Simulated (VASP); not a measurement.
Crystal: Si6Sn.

```
CELL_PARAMETERS angstrom
-3.18528 3.18528 3.18528
3.18528 -3.18528 3.18528
3.18528 3.18528 -3.18528
ATOMIC_POSITIONS crystal
Si 0.00000 0.32758 0.32758
Si 0.00000 0.67242 0.67242
Si 0.32758 0.00000 0.32758
Si 0.67242 0.00000 0.67242
Si 0.32758 0.32758 0.00000
Si 0.67242 0.67242 0.00000
Sn 0.00000 0.00000 0.00000
```

The cell was generated, and may not be a known phase.

```yaml
Program: VASP 6.6.1
Task: relaxation of cell and atoms
Functional: PBE
Potentials_or_basis: VASP PAW PBE potentials, release 64 (Si, Sn_d)
Cutoff: 500 eV
k_mesh: 4 × 4 × 4
Occupations: gaussian, width 0.2 eV
Spin: no spin polarisation
```

At the start: pressure 53.1 GPa; volume 18.47 Å³/atom.

**Question.** Where does the relaxation end?

**Answer.** Over 8 steps the energy falls by 1603.6 meV/atom and the volume is 30.31 Å³/atom (+64.1 %); space group Im-3m (No. 229, to 0.1 Å) before and after.

Step by step:
```tsv
step	energy change (eV)	largest force (eV/Å)	pressure (GPa)	volume (Å³)
1	0.0000	8.5497	53.14	129.27
2	-3.4172	13.5694	9.06	281.08
3	-9.7305	4.6413	10.07	186.99
4	-9.7625	1.4545	-4.92	260.66
5	-11.2136	0.1081	-0.80	216.46
6	-11.2210	0.0342	-0.43	214.75
7	-11.2220	0.1199	-0.20	213.76
8	-11.2252	0.0777	-0.04	212.19
```

Final structure:
```yaml
crystal:
  lattice:
    - [-3.75740, 3.75740, 3.75740]
    - [3.75740, -3.75740, 3.75740]
    - [3.75740, 3.75740, -3.75740]
  atoms:
    - { symbol: Si, position: [0.00000, 0.35553, 0.35553] }
    - { symbol: Si, position: [0.00000, 0.64447, 0.64447] }
    - { symbol: Si, position: [0.35553, 0.00000, 0.35553] }
    - { symbol: Si, position: [0.64447, 0.00000, 0.64447] }
    - { symbol: Si, position: [0.35553, 0.35553, 0.00000] }
    - { symbol: Si, position: [0.64447, 0.64447, 0.00000] }
    - { symbol: Sn, position: [0.00000, 0.00000, 0.00000] }
```

Caveat: the volume moved by over 15 % at a fixed basis, so the end points are rough; the highest band is partly filled, so the run has too few bands; the relaxation stopped at a loose force limit of 0.08 eV/Å, so its end isn't a converged minimum.

Run time: the PBE cell relaxation behind this (7 atoms in its input) needed 2.6 min of wall time on one MPI rank of Intel Xeon 8481C. Command: `mpirun -np 1 vasp_std > vasp.out`. The host was shared with other jobs, which can slow a run.
